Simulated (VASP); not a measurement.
Set up this calculation in VASP 6.6.1, as the native input.

* Task: relaxation of cell and atoms
* Functional: LDA
* Potentials or basis: VASP PAW LDA potentials, release 64 (Na_pv)
* Cutoff: 500 eV
* k mesh: 8 × 8 × 4
* Occupations: methfessel-paxton, width 0.05 eV
* Spin: no spin polarisation
* Dipole correction: no
* Further INCAR settings: ALGO = Normal; EDIFF = 1e-07; IBRION = 2; EDIFFG = -0.02; NSW = 60; ISIF = 3

The structure of Na lies in POSCAR:

```
Na
1.0
    3.7670000000      0.0000000000      0.0000000000
   -1.8835000000      3.2623176961      0.0000000000
    0.0000000000      0.0000000000      6.1540000000
Na
2
Direct
    0.3333333333      0.6666666667      0.2500000000
    0.6666666667      0.3333333333      0.7500000000
```

This isn't the form of Na at room conditions, which is bcc.

The input as run:

INCAR

```
  PREC = Accurate
  ENCUT = 500
  EDIFF = 1E-7
  ISMEAR = 1
  SIGMA = 0.05
  LREAL = False
  LASPH = True
  NELM = 120
  ALGO = Normal
  ISIF = 3
  LWAVE = False
  LCHARG = False
  IBRION = 2
  NSW = 60
  EDIFFG = -0.02
  GGA_COMPAT = False
  NELMIN = 4
```

KPOINTS

```
Automatic mesh
0
Gamma
  8 8 4
```

Potentials or basis: VASP PAW LDA potentials, release 64 (Na_pv).

Run with:

```console
$ cat potpaw_LDA.64/Na_pv/POTCAR > POTCAR
$ mpirun -np 1 vasp_std > vasp.out
```

Results of the run:

The relaxed volume is 33.38 Å³/atom, the relaxed cell is a = 3.612 Å, b = 3.612 Å, c = 5.908 Å, α = 90.00°, β = 90.00°, γ = 120.00° and the space group after relaxing (to 0.1 Å) is P6_3/mmc (No. 194). The energy gained by relaxing is 14.1 meV/atom. The ionic steps are 4. The pressure after relaxing is 0.0 GPa and the band gap on the k mesh is zero (bands 7 and 8 overlap by 4.18 eV).

Run time: 44 s on 1 thread of Intel Xeon 8481C, on a shared host, peak memory 0.16 GiB.
